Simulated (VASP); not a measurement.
Wanted: the native input for a VASP 6.6.1 run.

```
Task                               : relaxation of cell and atoms
Functional                         : HSE06
Potentials or basis                : VASP PAW PBE potentials, release 64 (C)
Cutoff                             : 600 eV
k mesh                             : 8 × 8 × 8
Occupations                        : fermi-dirac, width 0.02 eV
Spin                               : no spin polarisation
Dipole correction                  : no
Grid for exact exchange (PRECFOCK) : Normal
Further INCAR settings             : ALGO = Normal; EDIFF = 1e-06; IBRION = 2; EDIFFG = -0.005; NSW = 80; ISIF = 3
Share of exact exchange            : 0.25
Screening parameter                : 0.2079 1/Å
```

Crystal: C.

```
CELL_PARAMETERS angstrom
0.00000 1.78012 1.78012
1.78012 0.00000 1.78012
1.78012 1.78012 0.00000
ATOMIC_POSITIONS crystal
C 0.00000 0.00000 0.00000
C 0.25000 0.25000 0.25000
```

One way to write it, as run:

POSCAR

```
C
1.0
    0.0000000000      1.7801243542      1.7801243542
    1.7801243542      0.0000000000      1.7801243542
    1.7801243542      1.7801243542      0.0000000000
C
2
Direct
    0.0000000000      0.0000000000      0.0000000000
    0.2500000000      0.2500000000      0.2500000000
```

INCAR.step1

```
SYSTEM = C
ALGO = Normal
EDIFF = 1E-5
ENCUT = 600
GGA = PE
ISMEAR = -1
LASPH = .True.
LCHARG = .False.
LREAL = .False.
LWAVE = .True.
NBANDS = 11
NELM = 100
PREC = Accurate
SIGMA = 0.02
```

INCAR.step2

```
SYSTEM = C
ALGO = Normal
EDIFF = 1E-6
EDIFFG = -0.005
ENCUT = 600
GGA = PE
HFSCREEN = 0.2079
IBRION = 2
ISIF = 3
ISMEAR = -1
ISTART = 1
LASPH = .True.
LCHARG = .False.
LHFCALC = .True.
LREAL = .False.
LWAVE = .False.
NELM = 100
NSW = 80
PREC = Accurate
PRECFOCK = Normal
SIGMA = 0.02
```

KPOINTS

```
k-points
0
Gamma
  8 8 8
  0 0 0
```

Potentials or basis: VASP PAW PBE potentials, release 64 (C).

The run is started by

```console
$ cat potpaw_PBE.64/C/POTCAR > POTCAR
$ cp INCAR.step1 INCAR
$ mpirun -np 1 vasp_std > vasp.out
$ cp INCAR.step2 INCAR
$ mpirun -np 1 vasp_std > vasp.out
```

It gave:

```
Relaxed volume                        : 5.57 Å³/atom
Relaxed cell                          : a = 2.507 Å, b = 2.507 Å, c = 2.507 Å, α = 60.00°, β = 60.00°, γ = 60.00°
Space group after relaxing (to 0.1 Å) : Fd-3m (No. 227)
Energy gained by relaxing             : 1.2 meV/atom
Ionic steps                           : 3
Pressure after relaxing               : 0.0 GPa
Band gap on the k mesh                : 5.32 eV (least direct gap 7.02 eV)
```

Caveat: the PAW data sets were made with another functional, which shifts forces and pressure a little.

It took 10 min on 1 thread of Intel(R) Xeon(R) 6975P-C (Granite Rapids) (shared host), peak memory 0.22 GiB.
